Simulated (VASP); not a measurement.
A run of VASP 6.6.1 is set up as follows.

INCAR

```
  ALGO = Normal
  EDIFF = 1E-6
  EDIFFG = -0.025
  ENCUT = 600
  GGA = PE
  IBRION = 2
  ISIF = 3
  ISMEAR = 0
  KPAR = 4
  LASPH = True
  LCHARG = False
  LREAL = False
  LWAVE = False
  NELM = 60
  NSW = 80
  PREC = Accurate
  SIGMA = 0.2
```

Contents of KPOINTS:

```
k-points
0
Gamma
  4 4 4
```

The input POSCAR:

```
Ca3TiN3
1.0
   -0.0953887588     -0.0856678529      4.9794009572
    4.3938182670     -5.0923475298      0.0062153444
    4.4053504001      5.1019929875     -0.1747427019
Ca Ti N
6 2 6
Direct
    0.7306394513      0.8764554770      0.1078939240
    0.7565365375      0.8234990360      0.6198047619
    0.7550831452      0.4071076721      0.1721325526
    0.2570576754      0.0849129146      0.9009182304
    0.2287612224      0.6203302513      0.8357969022
    0.2603304802      0.1833036068      0.4039374638
    0.7576011962      0.3197411405      0.6875970207
    0.2282584388      0.6844519406      0.2994145108
    0.7398236636      0.1362523741      0.8909868575
    0.7518660730      0.5836423276      0.8075973784
    0.7364055736      0.1732188074      0.4292864781
    0.2648969850      0.8750085649      0.1058918621
    0.2895322446      0.4267843841      0.1797371070
    0.2432073131      0.8052915029      0.5590049506
```

Potentials or basis: VASP PAW PBE potentials, release 64 (Ca_sv, Ti_sv, N).

Command:

```sh
$ cat potpaw_PBE.64/Ca_sv/POTCAR potpaw_PBE.64/Ti_sv/POTCAR potpaw_PBE.64/N/POTCAR > POTCAR
$ mpirun -np 4 vasp_std > vasp.out
```

Estimate the band gap on the k mesh.

zero (bands 57 and 58 overlap by 1.23 eV).

Estimate the relaxed cell.

a = 5.021 Å, b = 6.891 Å, c = 6.896 Å, α = 100.24°, β = 89.98°, γ = 90.00°.

Estimate the relaxed volume.

16.77 Å³/atom.

What does it give for the space group after relaxing (to 0.1 Å)?

Cmcm (No. 63).

Forces in eV/Å, atoms in the order of the input:
```
Ca   0.006  0.005  0.001
Ca   0.005 -0.009 -0.008
Ca   0.010 -0.007  0.000
Ca  -0.007  0.000 -0.004
Ca   0.006  0.001  0.003
Ca  -0.002  0.006 -0.001
Ti   0.006 -0.005  0.000
Ti  -0.005 -0.013 -0.002
N   -0.001 -0.017  0.002
N   -0.016  0.010  0.004
N   -0.007  0.005 -0.003
N    0.001  0.018  0.000
N   -0.007  0.002  0.010
N    0.013  0.004 -0.003
```

Cost: the PBE cell relaxation behind this (14 atoms in its input) took 27 min (wall time) on 4 MPI ranks of Intel Xeon 6975P-C (Granite Rapids). The host was shared, so the time is rough.
